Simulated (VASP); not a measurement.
The system is AgI.

```xyz
4
Lattice="4.6800 0.0000 0.0000 -2.3400 4.0530 0.0000 0.0000 0.0000 7.6675" Properties=species:S:1:pos:R:3 pbc="T T T"
I     0.0000    2.7020    3.8337
I     2.3400    1.3510    0.0000
Ag    0.0000    2.7020    0.9968
Ag    2.3400    1.3510    4.8305
```

Base run:

```yaml
Program: VASP 6.6.1
Functional: PBEsol
Potentials_or_basis: VASP PAW PBE potentials, release 64 (I, Ag)
Cutoff: 500 eV
k_mesh: 7 × 7 × 4
Occupations: fermi-dirac, width 0.05 eV
Spin: no spin polarisation
```

Its results: band gap on the k mesh 1.24 eV; pressure -2.2 GPa; largest force 0.061 eV/Å.

The run is repeated on the same cell with these changes: functional from PBEsol to PBE. What comes out?

Band gap on the k mesh 1.38 eV; pressure 0.0 GPa; largest force 0.063 eV/Å.

PBE binds less tightly than PBEsol, so the same cell stands under more pressure.

Caveats: spin-orbit coupling is left out, which moves the levels of the heavy elements; the PAW data sets were made with another functional, which shifts forces and pressure a little (at least some runs).

Wall time of the runs with 4 atoms in the input: PBEsol single point, 84 s; PBE single point, 1.7 min. They ran on one MPI rank of Intel Xeon 8259CL. Launch command: `mpirun -np 1 vasp_std > vasp.out`. The times give a sense of scale, and aren't a controlled comparison. The hosts were shared with other jobs.
